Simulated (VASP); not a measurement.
Input of a VASP 6.6.1 run:

POSCAR

```
Bi2Te3
1.0
    4.3534683121      0.0000000000      0.0000000000
   -2.1767341560      3.7702141529      0.0000000000
    0.0000000000      0.0000000000     41.0265819916
Te Bi
3 2
Direct
    0.0000000000      0.0000000000      0.4077487542
    0.6666666667      0.3333333333      0.5000000000
    0.3333333333      0.6666666667      0.5922512458
    0.3333333333      0.6666666667      0.4501221357
    0.0000000000      0.0000000000      0.5498778643
```

File INCAR.step1:

```
ALGO = Normal
DIPOL = 0.5 0.5 0.500
EDIFF = 1E-4
ENCUT = 520
GGA = PE
IDIPOL = 3
ISMEAR = 0
LASPH = True
LCHARG = False
LDIPOL = True
LREAL = False
LWAVE = True
NBANDS = 32
NELM = 80
PREC = Accurate
SIGMA = 0.02
```

Contents of INCAR.step2:

```
ALGO = Normal
DIPOL = 0.5 0.5 0.500
EDIFF = 1E-7
ENCUT = 520
IDIPOL = 3
ISIF = 2
ISMEAR = 0
ISTART = 1
LASPH = True
LCHARG = False
LDIPOL = True
LMIXTAU = True
LREAL = False
LWAVE = False
METAGGA = R2SCAN
NBANDS = 32
NELM = 80
PREC = Accurate
SIGMA = 0.02
```

KPOINTS

```
k-points
0
Gamma
  9 9 1
```

Potentials or basis: VASP PAW PBE potentials, release 64 (Te, Bi_d).

Launch:

```sh
$ cat potpaw_PBE.64/Te/POTCAR potpaw_PBE.64/Bi_d/POTCAR > POTCAR
$ cp INCAR.step1 INCAR
$ mpirun -np 1 vasp_std > vasp.out
$ cp INCAR.step2 INCAR
$ mpirun -np 1 vasp_std > vasp.out
```

(1) What does it give for the largest force?

(2) Estimate the band gap on the k mesh.

Results:

(1) 0.168 eV/Å.

(2) 1.37 eV (least direct gap 1.57 eV).

Caveat: the PAW data sets were made with another functional, which shifts forces and pressure a little; spin-orbit coupling is left out, which moves the levels of the heavy elements.

Time and hardware: the r2SCAN single point behind this (5 atoms in its input) took 23 min of wall time on one MPI rank of Intel Xeon 6975P-C (Granite Rapids). The host was shared, so the time is rough.
